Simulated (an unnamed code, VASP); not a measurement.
RbW in VASP and in the unnamed code

```xyz
2
Lattice="0.0000 3.2184 3.2184 3.2184 0.0000 3.2184 3.2184 3.2184 0.0000" Properties=species:S:1:pos:R:3 pbc="T T T"
W     0.0000    0.0000    0.0000
Rb    3.2184    3.2184    3.2184
```

Alike in both runs: task single point; functional PBEsol; k mesh 5 × 5 × 5; occupations fermi-dirac, width 0.0445 eV; no spin polarisation; Hubbard terms W d U = 6.0 eV.

|  | VASP | unnamed code |
| --- | --- | --- |
| version | VASP 6.6.1 | unnamed code |
| potentials or method | VASP PAW PBE potentials, release 64 (W_sv, Rb_sv), cutoff 500 eV | PAW plane waves |
| valence electrons in the cell | 23 | 23 |

The unnamed code gave:

| Item | Value |
| --- | --- |
| gap on the k mesh at the Fermi level (eV) | none |
| pressure (GPa) | 0.8 |

Task: Which values does VASP return?

Result: gap on the k mesh at the Fermi level (eV): none; pressure (GPa): -0.1.

VASP's potentials were made for PBE, not for PBEsol. The programs project onto different local orbitals, so the same U acts differently, and such runs can settle in different states. A gap of «none» marks a metal or a gap that the smearing closes. The unnamed code's warnings: filled band counts differ across k points.

Spin-orbit coupling is off throughout.
